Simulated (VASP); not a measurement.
# MoN2 in VASP: a series of runs, part 2 of 3

VASP 6.6.1.

### Step 4. Single point, r2SCAN

The input, POSCAR:

```
MoN2
1.0
    4.3480530000      0.0000000000      0.0000000000
    0.0000000000      4.3480530000      0.0000000000
    0.0000000000      0.0000000000      2.7674600000
Mo N
2 4
Direct
    0.0000000000      0.0000000000      0.0000000000
    0.5000000000      0.5000000000      0.0000000000
    0.6116470000      0.8883530000      0.5000000000
    0.3883530000      0.1116470000      0.5000000000
    0.1116470000      0.6116470000      0.5000000000
    0.8883530000      0.3883530000      0.5000000000
```

The input, INCAR.step1:

```
SYSTEM = MoN2
PREC     = Accurate       ! precision mode
ENCUT    = 520            ! plane-wave cutoff, eV
ISMEAR   = -1             ! smearing method
SIGMA    = 0.05           ! smearing width, eV
LREAL    = .FALSE.        ! projectors in reciprocal space
LASPH    = .TRUE.         ! aspherical terms in the spheres
NELM     = 100            ! most SCF steps
NBANDS   = 33             ! bands
GGA      = PE             ! functional
ALGO     = Normal         ! electronic algorithm
EDIFF    = 1E-4           ! SCF threshold, eV
LWAVE    = .TRUE.         ! write WAVECAR
LCHARG   = .FALSE.        ! write CHGCAR
```

The input, INCAR.step2:

```
SYSTEM = MoN2
PREC     = Accurate       ! precision mode
ENCUT    = 520            ! plane-wave cutoff, eV
EDIFF    = 1E-6           ! SCF threshold, eV
ISMEAR   = -1             ! smearing method
SIGMA    = 0.05           ! smearing width, eV
LREAL    = .FALSE.        ! projectors in reciprocal space
LASPH    = .TRUE.         ! aspherical terms in the spheres
NELM     = 100            ! most SCF steps
ALGO     = Normal         ! electronic algorithm
ISIF     = 2              ! what is computed and relaxed
LWAVE    = .FALSE.        ! write WAVECAR
LCHARG   = .FALSE.        ! write CHGCAR
METAGGA  = R2SCAN         ! meta-GGA
LMIXTAU  = .TRUE.       
NBANDS   = 33             ! bands
ISTART   = 1
```

The input, KPOINTS:

```
Automatic mesh
0
G
  6 6 10
  0 0 0
```

Potentials or basis: VASP PAW PBE potentials, release 64 (Mo_sv, N).

On the command line:

```console
> cat potpaw_PBE.64/Mo_sv/POTCAR potpaw_PBE.64/N/POTCAR > POTCAR
> cp INCAR.step1 INCAR
> mpirun -np 1 vasp_std > vasp.out
> cp INCAR.step2 INCAR
> mpirun -np 1 vasp_std > vasp.out
```

OUTCAR:

```text
SYSTEM = MoN2
   PREC = Accurate
   ENCUT = 520
   EDIFF = 1E-6
   ISMEAR = -1
   LREAL = .FALSE.
   LASPH = .TRUE.
   NELM = 100
   ISIF = 2
   METAGGA = R2SCAN
   ISTART = 1

 ion  position               nearest neighbor table
   1  0.000  0.000  0.000-   3 2.24   4 2.24   5 2.24   6 2.24   3 2.24   4 2.24   5 2.24   6 2.24
                             2 3.07   2 3.07   2 3.07   2 3.07
   2  0.500  0.500  0.000-   3 2.24   4 2.24   5 2.24   6 2.24   3 2.24   4 2.24   5 2.24   6 2.24
                             1 3.07   1 3.07   1 3.07   1 3.07
   3  0.612  0.888  0.500-   4 1.37   2 2.24   1 2.24   1 2.24   2 2.24
   4  0.388  0.112  0.500-   3 1.37   2 2.24   1 2.24   1 2.24   2 2.24
   5  0.112  0.612  0.500-   6 1.37   2 2.24   1 2.24   1 2.24   2 2.24
   6  0.888  0.388  0.500-   5 1.37   2 2.24   1 2.24   1 2.24   2 2.24

  LATTYP: Found a simple tetragonal cell.
 ALAT       =     4.3480530000
 C/A-ratio  =     0.6364825820

  Lattice vectors:

 A1 = (   4.3480530000,   0.0000000000,   0.0000000000)
 A2 = (   0.0000000000,   4.3480530000,   0.0000000000)
 A3 = (   0.0000000000,   0.0000000000,   2.7674600000)

Analysis of symmetry for initial positions (statically):
=====================================================================
 Subroutine PRICEL returns:
 Original cell was already a primitive cell.

 Routine SETGRP: Setting up the symmetry group for a
 simple tetragonal supercell.

 Subroutine GETGRP returns: Found 16 space group operations
 (whereof  8 operations were pure point group operations)
 out of a pool of 16 trial point group operations.

The static configuration has the point symmetry C_4h.
 The point group associated with its full space group is D_4h.

Analysis of symmetry for dynamics (positions and initial velocities):
=====================================================================
 Subroutine PRICEL returns:
 Original cell was already a primitive cell.

 Routine SETGRP: Setting up the symmetry group for a
 simple tetragonal supercell.

 Subroutine GETGRP returns: Found 16 space group operations
 (whereof  8 operations were pure point group operations)
 out of a pool of 16 trial point group operations.

The dynamic configuration has the point symmetry C_4h.
 The point group associated with its full space group is D_4h.

 Subroutine INISYM returns: Found 16 space group operations
 (whereof  8 operations are pure point group operations),
 and found     1 'primitive' translations

----------------------------------------------------------------------------------------

                                     Primitive cell

  volume of cell :      52.3204

  direct lattice vectors                    reciprocal lattice vectors
     4.348053000  0.000000000  0.000000000     0.229987997  0.000000000  0.000000000
     0.000000000  4.348053000  0.000000000     0.000000000  0.229987997  0.000000000
     0.000000000  0.000000000  2.767460000     0.000000000  0.000000000  0.361342169

  length of vectors
     4.348053000  4.348053000  2.767460000     0.229987997  0.229987997  0.361342169

  position of ions in fractional coordinates (direct lattice)
     0.000000000  0.000000000  0.000000000
     0.500000000  0.500000000  0.000000000
     0.611647000  0.888353000  0.500000000
     0.388353000  0.111647000  0.500000000
     0.111647000  0.611647000  0.500000000
     0.888353000  0.388353000  0.500000000

[... 28 lines left out ...]
     0.000000000  0.000000000  0.000000000

 Subroutine IBZKPT returns following result:
 ===========================================

 Found     60 irreducible k-points:

 Following reciprocal coordinates:
            Coordinates               Weight
  0.000000  0.000000  0.000000      1.000000
  0.166667  0.000000  0.000000      4.000000
  0.333333  0.000000  0.000000      4.000000
  0.500000  0.000000  0.000000      2.000000
  0.166667  0.166667  0.000000      4.000000
  0.333333  0.166667  0.000000      8.000000
[... 16 lines left out ...]
  0.333333  0.000000  0.200000      8.000000
  0.500000  0.000000  0.200000      4.000000
 [... further k-points ...]
   k-points           NKPTS =     60   k-points in BZ     NKDIM =     60   number of bands    NBANDS=     33
   number of dos      NEDOS =    301   number of ions     NIONS =      6
   total plane-waves  NPLWV =  24576
   dimension x,y,z NGX =    32 NGY =   32 NGZ =   24
   dimension x,y,z NGXF=    64 NGYF=   64 NGZF=   48
   ions per type =               2   4
   NGX,Y,Z   is equivalent  to a cutoff of  12.24, 12.24, 14.42 a.u.
   NGXF,Y,Z  is equivalent  to a cutoff of  24.47, 24.47, 28.83 a.u.
 SYSTEM =  MoN2
   PREC   = accura    normal or accurate (medium, high low for compatibility)
   ISTART =      1    job   : 0-new  1-cont  2-samecut
   ICHARG =      0    charge: 1-file 2-atom 10-const
   ISPIN  =      1    spin polarized calculation?
   LNONCOLLINEAR =      F non collinear calculations
   LSORBIT =      F    spin-orbit coupling
   LASPH  =      T    aspherical Exc in radial PAW
   ENCUT  =  520.0 eV  38.22 Ry    6.18 a.u.   8.08  8.08  5.15*2*pi/ulx,y,z
   NELM   =    100;   NELMIN=  2; NELMDL=  0     # of ELM steps
   EDIFF  = 0.1E-05   stopping-criterion for ELM
   LREAL  =      F    real-space projection
[... 7 lines left out ...]
   TEBEG  =    0.0;   TEEND  =   0.0 temperature during run
   PSTRESS=    0.0 pullay stress
   NELECT =      48.0000    total number of electrons
   NUPDOWN=      -1.0000    fix difference up-down
   EMIN   =  10.00;   EMAX   =-10.00  energy-range for DOS
   EFERMI =   0.00;   METHOD = LEGACY
   ISMEAR =    -1;   SIGMA  =   0.05  broadening in eV -4-tet -1-fermi 0-gaus
   EFERMI_NEDOS =   21; number of points for ismear=-14 and -15
   IALGO  =     38    algorithm
   IMIX   =      4    mixing-type and parameters
     AMIX     =   0.40;   BMIX     =  1.00
     AMIX_MAG =   1.60;   BMIX_MAG =  1.00
  volume/ion in A,a.u.               =       8.72        58.85
  Fermi-wavevector in a.u.,A,eV,Ry     =   1.590736  3.006056 34.428761  2.530443
  Thomas-Fermi vector in A             =   2.689385
   LORBIT       =      0    0 simple, 1 ext, 2 COOP (PROOUT), +10 PAW based schemes
   METAGGA = R2SCAN    functional components
   LHFCALC =     F    Hartree Fock is set to
   AEXX    =    0.0000 exact exchange contribution
   IVDW    =     0    specifies the selected vdW correction
   LEPSILON=     F    determine dielectric tensor
   LRPA    =     F    only Hartree local field effects (RPA)
 non-spin polarized calculation
  energy-cutoff  :      520.00
  volume of cell :       52.32
 maximum number of plane-waves:      1444
   NGX = 17   NGY = 17   NGZ = 11

 number of electron      47.9999998 magnetization

 Free energy of the ion-electron system (eV)
  ---------------------------------------------------
  ext. energy  EPLUGINS =         0.00000000
  ---------------------------------------------------
  free energy    TOTEN  =       -88.72137664 eV

  energy without entropy =      -88.70301735  energy(sigma->0) =      -88.71219699

 E-fermi :  12.0171     XC(G=0): -14.6321

 val. band max:       12.0124681761   @ k =   0.1667   0.1667   0.3000
 cond. band min:      12.0488500690   @ k =   0.3333   0.1667   0.1000
 fundamental gap:      0.0363818929
 Fermi energy:        12.0170618361

 k-point     1 :       0.0000    0.0000    0.0000
  band No.  band energies     occupation
      1     -52.0165      2.00000
      2     -51.9536      2.00000
      3     -25.4654      2.00000
      4     -25.4654      2.00000
      5     -25.1196      2.00000
      6     -25.1196      2.00000
[... 853 lines left out ...]
     32      16.9876      0.00000
     33      20.7759      0.00000

 [... further k-points ...]

------------------------ aborting loop because EDIFF is reached ----------------------------------------

  FORCE on cell =-STRESS in cart. coord.  units (eV):
  Direction    XX          YY          ZZ          XY          YZ          ZX
  --------------------------------------------------------------------------------------
  -------------------------------------------------------------------------------------
  Total       -1.9650295     -1.9650295     -2.5741626      0.0000000     -0.0000000      0.0000000
  in kB      -60.1739662    -60.1739662    -78.8270983      0.0000000     -0.0000000      0.0000000
  external PRESSURE =     -66.3916769 kB  Pullay stress =       0.0000000 kB

 VOLUME and BASIS-vectors are now :
 -----------------------------------------------------------------------------
  energy-cutoff  :      520.00
  volume of cell :       52.32
      direct lattice vectors                 reciprocal lattice vectors
     4.348053000  0.000000000  0.000000000     0.229987997  0.000000000  0.000000000
     0.000000000  4.348053000  0.000000000     0.000000000  0.229987997  0.000000000
     0.000000000  0.000000000  2.767460000     0.000000000  0.000000000  0.361342169

 POSITION                                       TOTAL-FORCE (eV/Angst)
 -----------------------------------------------------------------------------------
      0.00000      0.00000      0.00000         0.000000      0.000000     -0.000000
      2.17403      2.17403      0.00000         0.000000      0.000000     -0.000000
      2.65947      3.86261      1.38373         0.090351     -0.090351     -0.000000
      1.68858      0.48545      1.38373        -0.090351      0.090351      0.000000
      0.48545      2.65947      1.38373         0.090351      0.090351     -0.000000
      3.86261      1.68858      1.38373        -0.090351     -0.090351      0.000000
 -----------------------------------------------------------------------------------
    total drift:                               -0.000000     -0.000000      0.000000

  FREE ENERGIE OF THE ION-ELECTRON SYSTEM (eV)
  ---------------------------------------------------
  free  energy   TOTEN  =       -88.7213766386 eV

  energy  without entropy=      -88.7030173464  energy(sigma->0) =      -88.71219699
```

It took 2.6 min on 1 thread of Intel Xeon Platinum 8488C (Sapphire Rapids), shared host; peak memory 0.22 GiB.

What came out:

| Property | Result |
| --- | --- |
| Free energy | -88.7214 eV |
| Pressure | -6.6 GPa |
| Largest force | 0.128 eV/Å |
| Band gap on the k mesh | zero (bands 24 and 25 overlap by 2.01 eV) |

Forces on the atoms (eV/Å):
```
Mo   0.000  0.000  0.000
Mo   0.000  0.000  0.000
N    0.090 -0.090  0.000
N   -0.090  0.090  0.000
N    0.090  0.090  0.000
N   -0.090 -0.090  0.000
```

Stress tensor (GPa, compression positive):
```
-6.02  0.00  0.00
 0.00 -6.02  0.00
 0.00  0.00 -7.88
```

Levels at points of the mesh, in eV from the Fermi level:
```csv
k point,band 21,band 22,band 23,band 24,band 25,band 26,band 27,band 28
"(0.00, 0.00, 0.00)",-3.10,-3.10,-2.36,-1.83,0.70,0.70,1.04,1.73
"(0.50, 0.00, 0.00)",-2.05,-2.05,-1.21,-1.21,-0.40,-0.40,2.30,2.30
"(0.50, 0.50, 0.00)",-0.87,-0.87,0.50,0.50,0.52,0.52,1.10,1.10
"(0.00, 0.00, 0.50)",-2.09,-2.09,0.76,1.09,2.16,2.19,2.46,2.46
"(0.50, 0.00, 0.50)",-2.64,-2.64,-1.09,-1.09,2.49,2.49,3.14,3.14
"(0.50, 0.50, 0.50)",-5.28,-5.28,-1.39,-1.39,2.48,2.48,3.47,3.47
```

Caveat: the cell stands under tension; the PAW data sets were made with another functional, which shifts forces and pressure a little.

(Continued in part 3 of 3.)

The gap in the log of VASP goes by the Fermi energy; the results here count the filled bands.